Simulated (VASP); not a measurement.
# C3N4 (P-43m) in VASP: single point with LDA

Aim: the single point of C3N4 with LDA.

Program: VASP 6.6.1. These are calculated values, not measurements. Logs are shortened: lines on timing, memory, paths and dates and some standing lists are left out, and cuts for length are marked.

### 1 The cell of the first run

Symmetry: P-43m, No. 215, cubic system. Conventional cell: a = 3.457 Å, b = 3.457 Å, c = 3.457 Å, α = 90.00°, β = 90.00°, γ = 90.00°. Within 2.0 Å of C (site symmetry -42m) lie 4 N at 1.49 Å. Within 2.0 Å of N (site symmetry 3m) lie 3 C at 1.49 Å.

### 2 Single point, LDA

Contents of INCAR:

```
SYSTEM = C3N4
PREC = Accurate
ENCUT = 600
EDIFF = 1E-6
ISMEAR = 0
SIGMA = 0.01
LREAL = .False.
LASPH = .True.
NELM = 120
ALGO = Normal
ISIF = 2
LWAVE = .False.
LCHARG = .True.
GGA = CA
LELF = .True.
LVHAR = .True.
NBANDS = 25
GGA_COMPAT = .False.
```

Contents of KPOINTS:

```
Automatic mesh
0
Gamma
  7 7 7
  0 0 0
```

Contents of POSCAR:

```
C3N4
1.0
    3.4567650000      0.0000000000      0.0000000000
    0.0000000000      3.4567650000      0.0000000000
    0.0000000000      0.0000000000      3.4567650000
C N
3 4
Direct
    0.0000000000      0.0000000000      0.5000000000
    0.5000000000      0.0000000000      0.0000000000
    0.0000000000      0.5000000000      0.0000000000
    0.2456870000      0.2456870000      0.7543130000
    0.7543130000      0.7543130000      0.7543130000
    0.2456870000      0.7543130000      0.2456870000
    0.7543130000      0.2456870000      0.2456870000
```

Potentials or basis: VASP PAW LDA potentials, release 64 (C, N).

On the command line:

```console
$ cat potpaw_LDA.64/C/POTCAR potpaw_LDA.64/N/POTCAR > POTCAR
$ mpirun -np 1 vasp_std > vasp.out
```

OUTCAR:

```text
SYSTEM = C3N4
   PREC = Accurate
   ENCUT = 600
   EDIFF = 1E-6
   ISMEAR = 0
   LREAL = .False.
   LASPH = .True.
   NELM = 120
   ISIF = 2
   GGA = CA

 ion  position               nearest neighbor table
   1  0.000  0.000  0.500-   4 1.49   5 1.49   6 1.49   7 1.49
   2  0.500  0.000  0.000-   4 1.49   5 1.49   6 1.49   7 1.49
   3  0.000  0.500  0.000-   4 1.49   5 1.49   6 1.49   7 1.49
   4  0.246  0.246  0.754-   1 1.49   2 1.49   3 1.49
   5  0.754  0.754  0.754-   1 1.49   2 1.49   3 1.49
   6  0.246  0.754  0.246-   1 1.49   2 1.49   3 1.49
   7  0.754  0.246  0.246-   1 1.49   2 1.49   3 1.49

  LATTYP: Found a simple cubic cell.
 ALAT       =     3.4567650000

  Lattice vectors:

 A1 = (   3.4567650000,   0.0000000000,   0.0000000000)
 A2 = (   0.0000000000,   3.4567650000,   0.0000000000)
 A3 = (   0.0000000000,   0.0000000000,   3.4567650000)

Analysis of symmetry for initial positions (statically):
=====================================================================
 Subroutine PRICEL returns:
 Original cell was already a primitive cell.

 Routine SETGRP: Setting up the symmetry group for a
 simple cubic supercell.

 Subroutine GETGRP returns: Found 24 space group operations
 (whereof 24 operations were pure point group operations)
 out of a pool of 48 trial point group operations.

The static configuration has the point symmetry T_d .

Analysis of symmetry for dynamics (positions and initial velocities):
=====================================================================
 Subroutine PRICEL returns:
 Original cell was already a primitive cell.

 Routine SETGRP: Setting up the symmetry group for a
 simple cubic supercell.

 Subroutine GETGRP returns: Found 24 space group operations
 (whereof 24 operations were pure point group operations)
 out of a pool of 48 trial point group operations.

The dynamic configuration has the point symmetry T_d .

 Subroutine INISYM returns: Found 24 space group operations
 (whereof 24 operations are pure point group operations),
 and found     1 'primitive' translations

----------------------------------------------------------------------------------------

                                     Primitive cell

  volume of cell :      41.3057

  direct lattice vectors                    reciprocal lattice vectors
     3.456765000  0.000000000  0.000000000     0.289287817  0.000000000  0.000000000
     0.000000000  3.456765000  0.000000000     0.000000000  0.289287817  0.000000000
     0.000000000  0.000000000  3.456765000     0.000000000  0.000000000  0.289287817

  length of vectors
     3.456765000  3.456765000  3.456765000     0.289287817  0.289287817  0.289287817

  position of ions in fractional coordinates (direct lattice)
     0.000000000  0.000000000  0.500000000
     0.500000000  0.000000000  0.000000000
     0.000000000  0.500000000  0.000000000
     0.245687000  0.245687000  0.754313000
     0.754313000  0.754313000  0.754313000
     0.245687000  0.754313000  0.245687000
     0.754313000  0.245687000  0.245687000

  ion indices of the primitive-cell ions
   primitive index   ion index
                 1           1
                 2           2
                 3           3
                 4           4
                 5           5
                 6           6
                 7           7

----------------------------------------------------------------------------------------

 KPOINTS: Automatic mesh

Automatic generation of k-mesh.
 Grid dimensions read from file:
 generate k-points for:    7    7    7

 Generating k-lattice:

  Cartesian coordinates                     Fractional coordinates (reciprocal lattice)
     0.041326831  0.000000000  0.000000000     0.142857143  0.000000000  0.000000000
     0.000000000  0.041326831  0.000000000     0.000000000  0.142857143  0.000000000
     0.000000000  0.000000000  0.041326831     0.000000000  0.000000000  0.142857143

  Length of vectors
     0.041326831  0.041326831  0.041326831

  Shift w.r.t. Gamma in fractional coordinates (k-lattice)
     0.000000000  0.000000000  0.000000000

 Subroutine IBZKPT returns following result:
 ===========================================

 Found     20 irreducible k-points:

 Following reciprocal coordinates:
            Coordinates               Weight
  0.000000  0.000000  0.000000      1.000000
  0.142857  0.000000  0.000000      6.000000
  0.285714  0.000000  0.000000      6.000000
  0.428571  0.000000  0.000000      6.000000
  0.142857  0.142857  0.000000     12.000000
  0.285714  0.142857  0.000000     24.000000
[... 12 lines left out ...]
  0.428571  0.428571  0.285714     24.000000
  0.428571  0.428571  0.428571      8.000000
   k-points           NKPTS =     20   k-points in BZ     NKDIM =     20   number of bands    NBANDS=     25
   number of dos      NEDOS =    301   number of ions     NIONS =      7
   total plane-waves  NPLWV =  21952
   dimension x,y,z NGX =    28 NGY =   28 NGZ =   28
   dimension x,y,z NGXF=    56 NGYF=   56 NGZF=   56
   ions per type =               3   4
   NGX,Y,Z   is equivalent  to a cutoff of  13.47, 13.47, 13.47 a.u.
   NGXF,Y,Z  is equivalent  to a cutoff of  26.93, 26.93, 26.93 a.u.
 SYSTEM =  C3N4
   PREC   = accura    normal or accurate (medium, high low for compatibility)
   ISTART =      0    job   : 0-new  1-cont  2-samecut
   ICHARG =      2    charge: 1-file 2-atom 10-const
   ISPIN  =      1    spin polarized calculation?
   LNONCOLLINEAR =      F non collinear calculations
   LSORBIT =      F    spin-orbit coupling
   LASPH  =      T    aspherical Exc in radial PAW
   ENCUT  =  600.0 eV  44.10 Ry    6.64 a.u.   6.90  6.90  6.90*2*pi/ulx,y,z
   NELM   =    120;   NELMIN=  2; NELMDL= -5     # of ELM steps
   EDIFF  = 0.1E-05   stopping-criterion for ELM
   LREAL  =      F    real-space projection
   EDIFFG = 0.1E-04   stopping-criterion for IOM
   NSW    =      0    number of steps for IOM
   IBRION =     -1    ionic relax: 0-MD 1-quasi-New 2-CG
   NFREE  =      0    steps in history (QN), initial steepest desc. (CG)
   ISIF   =      2    stress and relaxation
   ISYM   =      2    0-nonsym 1-usesym 2-fastsym
   POTIM  = 0.5000    time-step for ionic-motion
   TEBEG  =    0.0;   TEEND  =   0.0 temperature during run
   PSTRESS=    0.0 pullay stress
   NELECT =      32.0000    total number of electrons
   NUPDOWN=      -1.0000    fix difference up-down
   EMIN   =  10.00;   EMAX   =-10.00  energy-range for DOS
   EFERMI =   0.00;   METHOD = LEGACY
   ISMEAR =     0;   SIGMA  =   0.01  broadening in eV -4-tet -1-fermi 0-gaus
   EFERMI_NEDOS =   21; number of points for ismear=-14 and -15
   IALGO  =     38    algorithm
   IMIX   =      4    mixing-type and parameters
     AMIX     =   0.40;   BMIX     =  1.00
     AMIX_MAG =   1.60;   BMIX_MAG =  1.00
  volume/ion in A,a.u.               =       5.90        39.82
  Fermi-wavevector in a.u.,A,eV,Ry     =   1.503563  2.841322 30.758715  2.260702
  Thomas-Fermi vector in A             =   2.614657
   LORBIT       =      0    0 simple, 1 ext, 2 COOP (PROOUT), +10 PAW based schemes
   GGA     = CA    functional components
   LHFCALC =     F    Hartree Fock is set to
   AEXX    =    0.0000 exact exchange contribution
   IVDW    =     0    specifies the selected vdW correction
   LEPSILON=     F    determine dielectric tensor
   LRPA    =     F    only Hartree local field effects (RPA)
 non-spin polarized calculation
 Gauss-broadening in eV      SIGMA  =   0.01
  energy-cutoff  :      600.00
  volume of cell :       41.31
 maximum number of plane-waves:      1394
 NGX is ok and might be reduce to    28

 number of electron      32.0000002 magnetization

 Free energy of the ion-electron system (eV)
  ---------------------------------------------------
  ext. energy  EPLUGINS =         0.00000000
  ---------------------------------------------------
  free energy    TOTEN  =       -63.62062603 eV

  energy without entropy =      -63.62062603  energy(sigma->0) =      -63.62062603

 E-fermi :   9.3741     XC(G=0): -13.4906

 val. band max:        9.3111708896   @ k =   0.0000   0.0000   0.0000
 cond. band min:      11.6866003957   @ k =   0.0000   0.0000   0.0000
 fundamental gap:      2.3754295061
 Fermi energy:         9.3740723033

 k-point     1 :       0.0000    0.0000    0.0000
  band No.  band energies     occupation
      1     -15.2190      2.00000
      2      -7.7109      2.00000
      3      -7.7109      2.00000
      4      -7.7109      2.00000
      5      -5.6821      2.00000
      6      -5.6821      2.00000
[... 17 lines left out ...]
     24      17.3636      0.00000
     25      17.3636      0.00000

 k-point     2 :       0.1429    0.0000    0.0000
  band No.  band energies     occupation
      1     -15.0443      2.00000
      2      -8.8491      2.00000
      3      -7.6407      2.00000
      4      -7.6407      2.00000
      5      -5.5755      2.00000
      6      -4.5490      2.00000
[... 17 lines left out ...]
     24      17.7523      0.00000
     25      17.7523      0.00000

 k-point     3 :       0.2857    0.0000    0.0000
  band No.  band energies     occupation
      1     -14.5413      2.00000
      2     -10.4679      2.00000
      3      -7.4720      2.00000
      4      -7.4720      2.00000
      5      -5.3021      2.00000
      6      -2.9157      2.00000
[... 440 lines left out ...]
 k-point    19 :       0.4286    0.4286    0.2857
  band No.  band energies     occupation
      1     -11.7823      2.00000
      2     -10.5633      2.00000
      3     -10.3173      2.00000
      4      -8.7976      2.00000
      5      -5.1171      2.00000
      6      -4.5705      2.00000
[... 17 lines left out ...]
     24      17.7227      0.00000
     25      20.0323      0.00000

 k-point    20 :       0.4286    0.4286    0.4286
  band No.  band energies     occupation
      1     -11.0820      2.00000
      2     -10.2731      2.00000
      3     -10.2731      2.00000
      4      -9.3409      2.00000
      5      -5.4347      2.00000
      6      -5.4347      2.00000
[... 17 lines left out ...]
     24      17.3564      0.00000
     25      20.8677      0.00000

------------------------ aborting loop because EDIFF is reached ----------------------------------------

  FORCE on cell =-STRESS in cart. coord.  units (eV):
  Direction    XX          YY          ZZ          XY          YZ          ZX
  --------------------------------------------------------------------------------------
  -------------------------------------------------------------------------------------
  Total       -4.3159933     -4.3159933     -4.3159933     -0.0000000     -0.0000000      0.0000000
  in kB     -167.4101473   -167.4101473   -167.4101473     -0.0000000     -0.0000000      0.0000000
  external PRESSURE =    -167.4101473 kB  Pullay stress =       0.0000000 kB

 VOLUME and BASIS-vectors are now :
 -----------------------------------------------------------------------------
  energy-cutoff  :      600.00
  volume of cell :       41.31
      direct lattice vectors                 reciprocal lattice vectors
     3.456765000  0.000000000  0.000000000     0.289287817  0.000000000  0.000000000
     0.000000000  3.456765000  0.000000000     0.000000000  0.289287817  0.000000000
     0.000000000  0.000000000  3.456765000     0.000000000  0.000000000  0.289287817

 POSITION                                       TOTAL-FORCE (eV/Angst)
 -----------------------------------------------------------------------------------
      0.00000      0.00000      1.72838        -0.000000     -0.000000     -0.000000
      1.72838      0.00000      0.00000        -0.000000     -0.000000     -0.000000
      0.00000      1.72838      0.00000        -0.000000     -0.000000     -0.000000
      0.84928      0.84928      2.60748        -0.187262     -0.187262      0.187262
      2.60748      2.60748      2.60748         0.187262      0.187262      0.187262
      0.84928      2.60748      0.84928        -0.187262      0.187262     -0.187262
      2.60748      0.84928      0.84928         0.187262     -0.187262     -0.187262
 -----------------------------------------------------------------------------------
    total drift:                                0.000000      0.000000      0.000000

  FREE ENERGIE OF THE ION-ELECTRON SYSTEM (eV)
  ---------------------------------------------------
  free  energy   TOTEN  =       -63.6206260285 eV

  energy  without entropy=      -63.6206260285  energy(sigma->0) =      -63.62062603
```

It used 26 s of CPU time on 1 thread of Intel Xeon 8481C (shared host).

Results:

```
Free energy            : -63.6206 eV
Pressure               : -16.7 GPa
Largest force          : 0.324 eV/Å
Band gap on the k mesh : 2.38 eV
```

Forces in eV/Å, atoms in the order of the input:
```
C    0.000  0.000  0.000
C    0.000  0.000  0.000
C    0.000  0.000  0.000
N   -0.187 -0.187  0.187
N    0.187  0.187  0.187
N   -0.187  0.187 -0.187
N    0.187 -0.187 -0.187
```

Levels at points of the mesh, in eV from the valence-band top:
| k point | band 13 | band 14 | band 15 | band 16 | band 17 | band 18 | band 19 | band 20 |
| --- | --- | --- | --- | --- | --- | --- | --- | --- |
| (0.00, 0.00, 0.00) | -6.45 | 0.00 | 0.00 | 0.00 | 2.38 | 2.38 | 2.38 | 5.22 |

Caveat: the cell stands under tension; an odd mesh through Γ misses points on the zone boundary, where band edges can lie.
